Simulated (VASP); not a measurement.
Wanted: the native input for a VASP 6.6.1 run.

```yaml
Task: single point
Functional: PBE
Dispersion: D3(BJ)
Potentials_or_basis: VASP PAW PBE potentials, release 64 (Ga_d, Sb, H)
Cutoff: 400 eV
k_mesh: 6 × 6 × 1
Occupations: gaussian, width 0.05 eV
Spin: no spin polarisation
Dipole_correction: yes
Further_INCAR_settings: ALGO = Normal; EDIFF = 1e-06; NBANDS = 18; NELMDL = -8
```

The structure of GaSbH2 lies in POSCAR:

```
GaSbH2
1.0
    4.3491655207      0.0000000000      0.0000000000
   -2.1745827604      3.7664878262      0.0000000000
    0.0000000000      0.0000000000     18.7051453226
Ga Sb H
1 1 2
Direct
    0.3333333333      0.6666666667      0.2515428371
    0.6666666667      0.3333333333      0.2138449037
    0.0995622493      0.5497815216      0.3905420245
   -0.0995622493      0.4502184784      0.3905420245
```

These files were run (other wordings do the same):

INCAR

```
ALGO     = Normal         # electronic algorithm
DIPOL    = 0.5 0.5 0.312
EDIFF    = 1E-6           # SCF threshold, eV
ENCUT    = 400            # plane-wave cutoff, eV
GGA      = PE             # functional
GGA_COMPAT= F            
IDIPOL   = 3            
ISIF     = 2              # what is computed and relaxed
ISMEAR   = 0              # smearing method
IVDW     = 12             # dispersion correction
LASPH    = T              # aspherical terms in the spheres
LCHARG   = F              # write CHGCAR
LDIPOL   = T            
LREAL    = F              # projectors in reciprocal space
LWAVE    = F              # write WAVECAR
NBANDS   = 18             # bands
NELM     = 120            # most SCF steps
NELMDL   = -8           
PREC     = Accurate       # precision mode
SIGMA    = 0.05           # smearing width, eV
```

KPOINTS

```
k-points
0
Gamma
  6 6 1
```

Potentials or basis: VASP PAW PBE potentials, release 64 (Ga_d, Sb, H).

The run is started by

```bash
$ cat potpaw_PBE.64/Ga_d/POTCAR potpaw_PBE.64/Sb/POTCAR potpaw_PBE.64/H/POTCAR > POTCAR
$ mpirun -np 1 vasp_std > vasp.out
```

It gave:

* Largest force: 0.205 eV/Å
* Band gap on the k mesh: 0.90 eV
* Dispersion energy per atom: -0.087 eV

Caveat: spin-orbit coupling is left out, which moves the levels of the heavy elements.

Wall time 67 s on 1 thread of Intel(R) Xeon(R) Processor (Emerald Rapids) (shared host), peak memory 0.32 GiB.
